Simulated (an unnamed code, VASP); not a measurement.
## GaSb3 in VASP and in the unnamed code

File INCAR:

```
SYSTEM = GaSb3
ALGO     = Normal         ! electronic algorithm
EDIFF    = 1E-6           ! SCF threshold, eV
ENCUT    = 520            ! plane-wave cutoff, eV
ISIF     = 2              ! what is computed and relaxed
ISMEAR   = 0              ! smearing method
LASPH    = .True.         ! aspherical terms in the spheres
LCHARG   = .False.        ! write CHGCAR
LREAL    = .False.        ! projectors in reciprocal space
LWAVE    = .False.        ! write WAVECAR
NBANDS   = 22             ! bands
NELM     = 60             ! most SCF steps
PREC     = Accurate       ! precision mode
SIGMA    = 0.15           ! smearing width, eV
```

KPOINTS

```
k-points
0
Gamma
  10 10 10
  0 0 0
```

POSCAR

```
GaSb3
1.0
    0.0000000000      3.6525579713      3.7515422923
    3.6525579713      0.0000000000      3.7515422923
    3.6525579713      3.6525579713      0.0000000000
Ga Sb
1 3
Direct
    0.0000000000      0.0000000000      0.0000000000
    0.2500000000      0.2500000000      0.2500000000
    0.7500000000      0.7500000000      0.7500000000
    0.5000000000      0.5000000000      0.5000000000
```

Input for the unnamed code:

```yaml
crystal:
  lattice:
    - [0.0, 3.6525579713, 3.7515422923]
    - [3.6525579713, 0.0, 3.7515422923]
    - [3.6525579713, 3.6525579713, 0.0]
  atoms:
    - { symbol: Ga, position: [0.0, 0.0, 0.0] }
    - { symbol: Sb, position: [0.25, 0.25, 0.25] }
    - { symbol: Sb, position: [0.75, 0.75, 0.75] }
    - { symbol: Sb, position: [0.5, 0.5, 0.5] }
basis:
  ecutwfc: 420
kpoints:
  mp_grid: { grid: [10, 10, 10] }
hamiltonian:
  xc: lda
  pseudopotentials: { kind: paw, paw: { folder: soft_1 } }
scf:
  occupations: { method: gaussian, width: 0.15 }
output:
  forces: true
  stress: true
  eigenvalues: true
```

Alike in both runs: task single point; functional LDA; k mesh 10 × 10 × 10; occupations gaussian, width 0.15 eV; no spin polarisation.

```csv
,VASP,unnamed code
version,VASP 6.6.1,unnamed code
potentials or method,"VASP PAW LDA potentials, release 64 (Ga_d, Sb), cutoff 520 eV","scalar-relativistic, plane waves, PAW"
valence electrons in the cell,28,58
```

The unnamed code gave:

- gap on the k mesh at the Fermi level (eV): none
- pressure (GPa): -3.0
- traceless stress, the component that is largest in VASP (GPa): -0.66

Task: Which values does VASP return?

Result: gap on the k mesh at the Fermi level (eV): none; pressure (GPa): -2.9; traceless stress, the component that is largest in VASP (GPa): -0.67.

LDA's correlation is that of Perdew and Zunger in VASP and of Perdew and Wang (1992) in the unnamed code. A gap of «none» marks a metal or a gap that the smearing closes. VASP's potentials hold 28 valence electrons a cell and the unnamed code's 58, so a difference there can come from the potentials and not from the codes.

Spin-orbit coupling is off throughout.

Time and hardware:

- unnamed code: 20 s of wall time on 2 threads of an Arm Neoverse N1, started by `dft run input.yaml --threads 2 --pin off --max-ram 4096MiB --backend cpu --events-out ev --progress --plain --runs-dir out`.

Each time is that of a single run on a host shared with other jobs, which can slow it. A run may also have computed things that aren't shown. The unnamed code was a development build. These times show the scale of the cost.
